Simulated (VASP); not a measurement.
A run of VASP 6.6.1 is set up as follows.

File INCAR:

```
  PREC = Accurate
  ENCUT = 520
  EDIFF = 1E-6
  ISMEAR = 0
  SIGMA = 0.01
  LREAL = F
  LASPH = T
  NELM = 150
  ALGO = Normal
  ISIF = 2
  LWAVE = F
  LCHARG = T
  MAGMOM = 0 0 0 0 0 0 0 0 0
  LORBIT = 11
  LSORBIT = T
  GGA_COMPAT = F
  LORBMOM = T
  LMAXMIX = 4
  LDIPOL = T
  IDIPOL = 3
  DIPOL = 0.5 0.5 0.299
  GGA = PE
  LVHAR = T
  LVACPOTAV = T
  NBANDS = 35
```

The input KPOINTS:

```
Automatic mesh
0
Gamma
  12 12 1
```

POSCAR

```
PtSe2
1.0
    3.7027871645      0.0000000000      0.0000000000
   -1.8513935822      3.2067077492      0.0000000000
    0.0000000000      0.0000000000     30.0620632936
Pt Se
1 2
Direct
    0.0000000000      0.0000000000      0.2993806484
    0.3333333333      0.6666666667      0.3432359925
    0.6666666667      0.3333333333      0.2555253042
```

Potentials or basis: VASP PAW PBE potentials, release 64 (Pt, Se).

Run with:

```bash
$ cat potpaw_PBE.64/Pt/POTCAR potpaw_PBE.64/Se/POTCAR > POTCAR
$ mpirun -np 1 vasp_ncl > vasp.out
```

Task: Predict the largest force.

Result: 0.206 eV/Å.

Task: Estimate the net moment.

Result: 0.00 μB per cell.

Forces on the atoms (eV/Å):
```
Pt   0.000  0.000  0.000
Se   0.000  0.000  0.206
Se   0.000  0.000 -0.206
```

The PBE single point with spin-orbit coupling behind this (3 atoms in its input) took 23 min of wall time on one MPI rank of virtual AMD Turin. The host was shared, so the time is rough.
